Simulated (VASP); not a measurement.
A run of VASP 6.6.1 is set up as follows.

The input POSCAR:

```
Na4YNbSi3O12
1.0
    4.6927460176      2.7093581765      7.6055749467
   -4.6927460176      2.7093581765      7.6055749467
    0.0000000000     -5.4187163530      7.6055749467
Na Y Nb Si O
8 2 2 6 24
Direct
    0.8871952000      0.6222204700      0.2350650200
    0.6222204700      0.2350650200      0.8871952000
    0.2350650200      0.8871952000      0.6222204700
    0.3871952000      0.7350650200      0.1222204700
    0.7350650200      0.1222204700      0.3871952000
    0.1222204700      0.3871952000      0.7350650200
    0.4960014300      0.4960014300      0.4960014300
    0.9960014300      0.9960014300      0.9960014300
    0.3486435200      0.3486435200      0.3486435200
    0.8486435200      0.8486435200      0.8486435200
    0.6482610800      0.6482610800      0.6482610800
    0.1482610800      0.1482610800      0.1482610800
    0.5453914000      0.9491779500      0.2583102900
    0.9491779500      0.2583102900      0.5453914000
    0.2583102900      0.5453914000      0.9491779500
    0.0453914000      0.7583102900      0.4491779500
    0.7583102900      0.4491779500      0.0453914000
    0.4491779500      0.0453914000      0.7583102900
    0.5282967800      0.1150046200      0.2834244600
    0.1150046200      0.2834244600      0.5282967800
    0.2834244600      0.5282967800      0.1150046200
    0.0282967800      0.7834244600      0.6150046200
    0.7834244600      0.6150046200      0.0282967800
    0.6150046200      0.0282967800      0.7834244600
    0.5006698000      0.8581534900      0.7241262100
    0.8581534900      0.7241262100      0.5006698000
    0.7241262100      0.5006698000      0.8581534900
    0.0006698000      0.2241262100      0.3581534900
    0.2241262100      0.3581534900      0.0006698000
    0.3581534900      0.0006698000      0.2241262100
    0.4126690900      0.2249447900      0.5982869100
    0.2249447900      0.5982869100      0.4126690900
    0.5982869100      0.4126690900      0.2249447900
    0.9126690900      0.0982869100      0.7249447900
    0.0982869100      0.7249447900      0.9126690900
    0.7249447900      0.9126690900      0.0982869100
    0.5501545800      0.7741864700      0.4398164200
    0.7741864700      0.4398164200      0.5501545800
    0.4398164200      0.5501545800      0.7741864700
    0.0501545800      0.9398164200      0.2741864700
    0.9398164200      0.2741864700      0.0501545800
    0.2741864700      0.0501545800      0.9398164200
```

The input INCAR.step1:

```
SYSTEM = Na4YNbSi3O12
PREC = Accurate ; ENCUT = 520
ISMEAR = -1 ; SIGMA = 0.02
LREAL = Auto ; LASPH = .TRUE.
NELM = 80 ; NBANDS = 163
GGA = PE ; ALGO = Normal
EDIFF = 1E-4 ; LWAVE = .TRUE.
LCHARG = .FALSE. ; LUSENCCL = .FALSE.
```

Contents of INCAR.step2:

```
SYSTEM = Na4YNbSi3O12
PREC = Accurate ; ENCUT = 520
EDIFF = 1E-8 ; ISMEAR = -1
SIGMA = 0.02 ; LREAL = Auto
LASPH = .TRUE. ; NELM = 80
ALGO = Normal ; ISIF = 2
LWAVE = .FALSE. ; LCHARG = .FALSE.
METAGGA = R2SCAN ; LMIXTAU = .TRUE.
LEFG = .TRUE. ; NBANDS = 163
ISTART = 1 ; LUSENCCL = .FALSE.
```

KPOINTS

```
regular mesh
0
G
  3 3 3
  0 0 0
```

Potentials or basis: VASP PAW PBE potentials, release 64 (Na_pv, Y_sv, Nb_sv, Si, O).

The run is started by

```console
$ cat potpaw_PBE.64/Na_pv/POTCAR potpaw_PBE.64/Y_sv/POTCAR potpaw_PBE.64/Nb_sv/POTCAR potpaw_PBE.64/Si/POTCAR potpaw_PBE.64/O/POTCAR > POTCAR
$ cp INCAR.step1 INCAR
$ mpirun -np 1 vasp_std > vasp.out
$ cp INCAR.step2 INCAR
$ mpirun -np 1 vasp_std > vasp.out
```

(1) Predict the band gap on the k mesh.

(2) Estimate the largest force.

(3) What does it give for the pressure?

Results:

(1) 2.87 eV.

(2) 0.424 eV/Å.

(3) -6.1 GPa.

Caveat: the cell stands under tension; without QUAD_EFG the Cq values of the log hold for a quadrupole moment of 1 mb, not for the nuclei; the PAW data sets were made with another functional, which shifts forces and pressure a little.

The VASP run behind this (42 atoms in its input) took 7.6 min of wall time on one NVIDIA H100 GPU, with one MPI rank of AMD EPYC 7R13 (Zen 3). The host and GPU were shared with other jobs.
